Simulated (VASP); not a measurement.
# Mo (Im-3m) in VASP: single point with PBEsol

Aim: the single point of Mo with PBEsol.

All numbers are computed with VASP 6.6.1; they aren't measurements. Logs are shortened: lines on timing, memory, paths and dates and some standing lists are left out, and cuts for length are marked.

## (1) The cell of the first run

The structure is cubic, space group Im-3m (No. 229). Conventional cell: a = 3.112 Å, b = 3.112 Å, c = 3.112 Å, α = 90.00°, β = 90.00°, γ = 90.00°. Within 3.6 Å of Mo (site symmetry m-3m) lie 14 Mo at 2.69 to 3.11 Å.

## (2) Single point, PBEsol (15.07 Å³/atom)

The input, INCAR:

```
SYSTEM = Mo
PREC = Accurate ; ENCUT = 500
EDIFF = 1E-6 ; ISMEAR = 0
SIGMA = 0.05 ; LREAL = .False.
LASPH = .True. ; NELM = 120
ALGO = Normal ; ISIF = 2
LWAVE = .False. ; LCHARG = .False.
GGA = PS ; NBANDS = 13
GGA_COMPAT = .False.
```

The input, KPOINTS:

```
regular mesh
0
Gamma
  18 18 18
  0 0 0
```

The input, POSCAR:

```
Mo
1.0
   -1.5559471325      1.5559471325      1.5559471325
    1.5559471325     -1.5559471325      1.5559471325
    1.5559471325      1.5559471325     -1.5559471325
Mo
1
Direct
    0.0000000000      0.0000000000      0.0000000000
```

Potentials or basis: VASP PAW PBE potentials, release 64 (Mo_sv).

Run with:

```bash
> cat potpaw_PBE.64/Mo_sv/POTCAR > POTCAR
> mpirun -np 1 vasp_std > vasp.out
```

OUTCAR:

```text
SYSTEM = Mo
   PREC = Accurate
   ENCUT = 500
   EDIFF = 1E-6
   ISMEAR = 0
   LREAL = .False.
   LASPH = .True.
   NELM = 120
   ISIF = 2
   GGA = PS

 ion  position               nearest neighbor table
   1  0.000  0.000  0.000-

  LATTYP: Found a body centered cubic cell.
 ALAT       =     3.1118942650

  Lattice vectors:

 A1 = (  -1.5559471325,   1.5559471325,   1.5559471325)
 A2 = (   1.5559471325,  -1.5559471325,   1.5559471325)
 A3 = (   1.5559471325,   1.5559471325,  -1.5559471325)

Analysis of symmetry for initial positions (statically):
=====================================================================
 Subroutine PRICEL returns:
 Original cell was already a primitive cell.

 Routine SETGRP: Setting up the symmetry group for a
 body centered cubic supercell.

 Subroutine GETGRP returns: Found 48 space group operations
 (whereof 48 operations were pure point group operations)
 out of a pool of 48 trial point group operations.

The static configuration has the point symmetry O_h .

Analysis of symmetry for dynamics (positions and initial velocities):
=====================================================================
 Subroutine PRICEL returns:
 Original cell was already a primitive cell.

 Routine SETGRP: Setting up the symmetry group for a
 body centered cubic supercell.

 Subroutine GETGRP returns: Found 48 space group operations
 (whereof 48 operations were pure point group operations)
 out of a pool of 48 trial point group operations.

The dynamic configuration has the point symmetry O_h .

 Subroutine INISYM returns: Found 48 space group operations
 (whereof 48 operations are pure point group operations),
 and found     1 'primitive' translations

----------------------------------------------------------------------------------------

                                     Primitive cell

  volume of cell :      15.0676

  direct lattice vectors                    reciprocal lattice vectors
    -1.555947133  1.555947133  1.555947133     0.000000000  0.321347679  0.321347679
     1.555947133 -1.555947133  1.555947133     0.321347679  0.000000000  0.321347679
     1.555947133  1.555947133 -1.555947133     0.321347679  0.321347679  0.000000000

  length of vectors
     2.694979487  2.694979487  2.694979487     0.454454246  0.454454246  0.454454246

  position of ions in fractional coordinates (direct lattice)
     0.000000000  0.000000000  0.000000000

  ion indices of the primitive-cell ions
   primitive index   ion index
                 1           1

----------------------------------------------------------------------------------------

 KPOINTS: regular mesh

Automatic generation of k-mesh.
 Grid dimensions read from file:
 generate k-points for:   18   18   18

 Generating k-lattice:

  Cartesian coordinates                     Fractional coordinates (reciprocal lattice)
     0.000000000  0.017852649  0.017852649     0.055555556  0.000000000  0.000000000
     0.017852649  0.000000000  0.017852649     0.000000000  0.055555556  0.000000000
     0.017852649  0.017852649  0.000000000     0.000000000  0.000000000  0.055555556

  Length of vectors
     0.025247458  0.025247458  0.025247458

  Shift w.r.t. Gamma in fractional coordinates (k-lattice)
     0.000000000  0.000000000  0.000000000

 Subroutine IBZKPT returns following result:
 ===========================================

 Found    195 irreducible k-points:

 Following reciprocal coordinates:
            Coordinates               Weight
  0.000000  0.000000  0.000000      1.000000
  0.055556  0.000000  0.000000     12.000000
  0.111111  0.000000  0.000000     12.000000
  0.166667  0.000000  0.000000     12.000000
  0.222222  0.000000  0.000000     12.000000
  0.277778  0.000000  0.000000     12.000000
[... 16 lines left out ...]
  0.333333  0.111111  0.000000     48.000000
  0.388889  0.111111 -0.000000     48.000000
 [... further k-points ...]
   k-points           NKPTS =    195   k-points in BZ     NKDIM =    195   number of bands    NBANDS=     13
   number of dos      NEDOS =    301   number of ions     NIONS =      1
   total plane-waves  NPLWV =   8000
   dimension x,y,z NGX =    20 NGY =   20 NGZ =   20
   dimension x,y,z NGXF=    40 NGYF=   40 NGZF=   40
   ions per type =               1
   NGX,Y,Z   is equivalent  to a cutoff of  12.34, 12.34, 12.34 a.u.
   NGXF,Y,Z  is equivalent  to a cutoff of  24.67, 24.67, 24.67 a.u.
 SYSTEM =  Mo
   PREC   = accura    normal or accurate (medium, high low for compatibility)
   ISTART =      0    job   : 0-new  1-cont  2-samecut
   ICHARG =      2    charge: 1-file 2-atom 10-const
   ISPIN  =      1    spin polarized calculation?
   LNONCOLLINEAR =      F non collinear calculations
   LSORBIT =      F    spin-orbit coupling
   LASPH  =      T    aspherical Exc in radial PAW
   ENCUT  =  500.0 eV  36.75 Ry    6.06 a.u.   4.91  4.91  4.91*2*pi/ulx,y,z
   NELM   =    120;   NELMIN=  2; NELMDL= -5     # of ELM steps
   EDIFF  = 0.1E-05   stopping-criterion for ELM
   LREAL  =      F    real-space projection
   EDIFFG = 0.1E-04   stopping-criterion for IOM
   NSW    =      0    number of steps for IOM
   IBRION =     -1    ionic relax: 0-MD 1-quasi-New 2-CG
   NFREE  =      0    steps in history (QN), initial steepest desc. (CG)
   ISIF   =      2    stress and relaxation
   ISYM   =      2    0-nonsym 1-usesym 2-fastsym
   POTIM  = 0.5000    time-step for ionic-motion
   TEBEG  =    0.0;   TEEND  =   0.0 temperature during run
   PSTRESS=    0.0 pullay stress
   NELECT =      14.0000    total number of electrons
   NUPDOWN=      -1.0000    fix difference up-down
   EMIN   =  10.00;   EMAX   =-10.00  energy-range for DOS
   EFERMI =   0.00;   METHOD = LEGACY
   ISMEAR =     0;   SIGMA  =   0.05  broadening in eV -4-tet -1-fermi 0-gaus
   EFERMI_NEDOS =   21; number of points for ismear=-14 and -15
   IALGO  =     38    algorithm
   IMIX   =      4    mixing-type and parameters
     AMIX     =   0.40;   BMIX     =  1.00
     AMIX_MAG =   1.60;   BMIX_MAG =  1.00
  volume/ion in A,a.u.               =      15.07       101.68
  Fermi-wavevector in a.u.,A,eV,Ry     =   1.597482  3.018804 34.721376  2.551949
  Thomas-Fermi vector in A             =   2.695081
   LORBIT       =      0    0 simple, 1 ext, 2 COOP (PROOUT), +10 PAW based schemes
   GGA     = PS    functional components
   LHFCALC =     F    Hartree Fock is set to
   AEXX    =    0.0000 exact exchange contribution
   IVDW    =     0    specifies the selected vdW correction
   LEPSILON=     F    determine dielectric tensor
   LRPA    =     F    only Hartree local field effects (RPA)
 non-spin polarized calculation
 Gauss-broadening in eV      SIGMA  =   0.05
  energy-cutoff  :      500.00
  volume of cell :       15.07
 maximum number of plane-waves:       394
   NGX =  9   NGY =  9   NGZ =  9

 number of electron      13.9999997 magnetization

 Free energy of the ion-electron system (eV)
  ---------------------------------------------------
  ext. energy  EPLUGINS =         0.00000000
  ---------------------------------------------------
  free energy    TOTEN  =       -11.77234610 eV

  energy without entropy =      -11.77184655  energy(sigma->0) =      -11.77209632

 E-fermi :  13.0874     XC(G=0): -13.7373

 val. band max:       13.0820777322   @ k =  -0.3889   0.4444   0.2778
 cond. band min:      13.1159311843   @ k =   0.3889   0.1111  -0.0000
 fundamental gap:      0.0338534520
 Fermi energy:        13.0874195752

 k-point     1 :       0.0000    0.0000    0.0000
  band No.  band energies     occupation
      1     -48.1354      2.00000
      2     -21.3320      2.00000
      3     -21.3320      2.00000
      4     -21.3320      2.00000
      5       5.6617      2.00000
      6      11.6257      2.00000
      7      11.6257      2.00000
      8      11.6257      2.00000
      9      14.7797      0.00000
     10      14.7797      0.00000
     11      27.9247      0.00000
     12      27.9247      0.00000
     13      27.9247      0.00000

 k-point     2 :       0.0556    0.0000    0.0000
  band No.  band energies     occupation
      1     -48.1263      2.00000
      2     -21.3835      2.00000
      3     -21.3477      2.00000
      4     -21.3325      2.00000
      5       5.8053      2.00000
      6      11.5430      2.00000
      7      11.6123      2.00000
      8      11.7611      2.00000
      9      14.6541      0.00000
     10      14.7812      0.00000
     11      28.0368      0.00000
     12      28.1671      0.00000
     13      28.2265      0.00000

 k-point     3 :       0.1111    0.0000    0.0000
  band No.  band energies     occupation
      1     -48.1000      2.00000
      2     -21.5303      2.00000
      3     -21.3928      2.00000
      4     -21.3337      2.00000
      5       6.2135      2.00000
      6      11.3136      2.00000
      7      11.5534      2.00000
      8      12.1617      2.00000
      9      14.3800      0.00000
     10      14.7917      0.00000
     11      28.3098      0.00000
     12      28.8731      0.00000
     13      28.9851      0.00000
[... 305 lines left out ...]
 k-point    23 :       0.3333    0.1111    0.0000
  band No.  band energies     occupation
      1     -47.8519      2.00000
      2     -22.7076      2.00000
      3     -21.8263      2.00000
      4     -21.4132      2.00000
      5       8.0790      2.00000
      6       9.7769      2.00000
      7      12.4609      2.00000
      8      14.5732      0.00000
      9      15.6392      0.00000
     10      17.8396      0.00000
     11      26.0583      0.00000
     12      26.8569      0.00000
     13      31.4783      0.00000

 k-point    24 :       0.3889    0.1111   -0.0000
  band No.  band energies     occupation
      1     -47.8260      2.00000
      2     -22.8171      2.00000
      3     -21.8785      2.00000
      4     -21.4157      2.00000
      5       7.9247      2.00000
      6       9.6442      2.00000
      7      13.1159      0.41999
      8      14.7013      0.00000
      9      15.9141      0.00000
     10      18.7622      0.00000
     11      25.2525      0.00000
     12      26.0228      0.00000
     13      30.5206      0.00000

 [... further k-points ...]

------------------------ aborting loop because EDIFF is reached ----------------------------------------

  FORCE on cell =-STRESS in cart. coord.  units (eV):
  Direction    XX          YY          ZZ          XY          YZ          ZX
  --------------------------------------------------------------------------------------
  -------------------------------------------------------------------------------------
  Total        0.5129809      0.5129809      0.5129809     -0.0000000      0.0000000      0.0000000
  in kB       54.5465484     54.5465484     54.5465484     -0.0000000      0.0000000      0.0000000
  external PRESSURE =      54.5465484 kB  Pullay stress =       0.0000000 kB

 VOLUME and BASIS-vectors are now :
 -----------------------------------------------------------------------------
  energy-cutoff  :      500.00
  volume of cell :       15.07
      direct lattice vectors                 reciprocal lattice vectors
    -1.555947133  1.555947133  1.555947133     0.000000000  0.321347679  0.321347679
     1.555947133 -1.555947133  1.555947133     0.321347679  0.000000000  0.321347679
     1.555947133  1.555947133 -1.555947133     0.321347679  0.321347679  0.000000000

 POSITION                                       TOTAL-FORCE (eV/Angst)
 -----------------------------------------------------------------------------------
      0.00000      0.00000      0.00000         0.000000     -0.000000     -0.000000
 -----------------------------------------------------------------------------------
    total drift:                                0.000000     -0.000000     -0.000000

  FREE ENERGIE OF THE ION-ELECTRON SYSTEM (eV)
  ---------------------------------------------------
  free  energy   TOTEN  =       -11.7723461014 eV

  energy  without entropy=      -11.7718465480  energy(sigma->0) =      -11.77209632
```

Wall time 40 s (1 thread of Intel Xeon 8481C, shared host); peak memory 0.15 GiB.

What came out:

| Property | Result |
| --- | --- |
| Free energy | -11.7723 eV |
| Pressure | 5.5 GPa |
| Band gap on the k mesh | zero (bands 7 and 8 overlap by 5.67 eV) |

Caveat: the cell stands under pressure; the PAW data sets were made with another functional, which shifts forces and pressure a little.

The gap in the log of VASP goes by the Fermi energy; the results here count the filled bands.